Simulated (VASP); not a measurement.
Set up this calculation in VASP 6.6.1, as the native input.

```
Task                   : electric field gradients
Functional             : LDA
Potentials or basis    : VASP PAW LDA potentials, release 64 (Au)
Cutoff                 : 400 eV
k mesh                 : 14 × 14 × 8
Occupations            : fermi-dirac, width 0.03 eV
Spin                   : no spin polarisation
Dipole correction      : no
Further INCAR settings : ALGO = Normal; EDIFF = 1e-08; NBANDS = 18
```

The structure of Au lies in POSCAR:

```
Au
1.0
    2.8999984104      0.0000000000      0.0000000000
   -1.4499992052      2.5114722944      0.0000000000
    0.0000000000      0.0000000000      4.8312000000
Au
2
Direct
    0.3333333333      0.6666666667      0.7500000000
    0.6666666667      0.3333333333      0.2500000000
```

This isn't the form of Au at room conditions, which is fcc.

This cell differs from its parent crystal: zz strain of -1 %.

One way to write it, as run:

INCAR

```
PREC = Accurate
ENCUT = 400
EDIFF = 1E-8
ISMEAR = -1
SIGMA = 0.03
LREAL = False
LASPH = True
NELM = 120
ALGO = Normal
ISIF = 2
LWAVE = False
LCHARG = False
GGA = CA
LEFG = True
NBANDS = 18
GGA_COMPAT = False
```

KPOINTS

```
regular mesh
0
Gamma
  14 14 8
```

Potentials or basis: VASP PAW LDA potentials, release 64 (Au).

Command:

```bash
$ cat potpaw_LDA.64/Au/POTCAR > POTCAR
$ mpirun -np 1 vasp_std > vasp.out
```

Results of the run:

* Pressure: -9.1 GPa
* Band gap on the k mesh: zero (bands 11 and 12 overlap by 6.34 eV)
* Largest electric field gradient by atom: Au +18.3 V/Å²

Caveat: the cell differs from its parent crystal (zz strain of -1 %); the cell stands under tension; without QUAD_EFG the Cq values of the log hold for a quadrupole moment of 1 mb, not for the nuclei; spin-orbit coupling is left out, which moves the levels of the heavy elements.

It took 41 s on 1 thread of Intel Xeon 8481C, on a shared host, peak memory 0.16 GiB.
